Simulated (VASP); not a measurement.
# BiPt2: single point with PBE

The system is BiPt2.

```xyz
3
Lattice="3.9440 0.0000 0.0000 -1.9720 3.4156 0.0000 0.0000 0.0000 4.2585" Properties=species:S:1:pos:R:3 pbc="T T T"
Bi    0.0000    0.0000    0.0000
Pt    0.0000    2.2771    2.1292
Pt    1.9720    1.1385    2.1292
```

```json
{"Program": "VASP 6.6.1", "Task": "single point", "Functional": "PBE", "Potentials or basis": "VASP PAW PBE potentials, release 64 (Bi_d, Pt)", "Cutoff": "500 eV", "k mesh": "6 × 6 × 4", "Occupations": "gaussian, width 0.1 eV", "Spin": "no spin polarisation", "Dipole correction": "no", "Further INCAR settings": "ALGO = Normal; EDIFF = 1e-06; NBANDS = 24"}
```

```
Pressure               : 43.0 GPa
Band gap on the k mesh : zero (an odd number of electrons rules out a gap without spin polarisation)
```

Stress tensor (GPa, compression positive):
```
61.62  0.00  0.00
 0.00 61.62  0.00
 0.00  0.00  5.80
```

Levels at points of the mesh, in eV from the Fermi level:
```tsv
k point	band 14	band 15	band 16	band 17	band 18	band 19	band 20	band 21	band 22	band 23
(0.00, 0.00, 0.00)	-2.43	-1.84	-1.57	-1.57	-1.50	2.59	2.59	6.19	6.34	6.34
(0.50, 0.00, 0.00)	-2.73	-1.10	-0.71	-0.56	-0.06	0.88	2.62	4.96	5.58	7.53
(0.00, 0.00, 0.50)	-4.46	-2.47	-2.47	-1.24	3.41	3.41	4.24	4.65	7.41	8.33
(0.50, 0.00, 0.50)	-3.04	-2.29	-0.85	-0.71	-0.57	1.49	2.31	3.68	3.87	6.47
```

It took 24 s on 1 thread of Intel Xeon 8481C, on a shared host, peak memory 0.18 GiB.

Caveat: the k points lie up to 0.37 Å⁻¹ apart, too coarse for converged energies and pressures of a metal; spin-orbit coupling is left out, which moves the levels of the heavy elements.
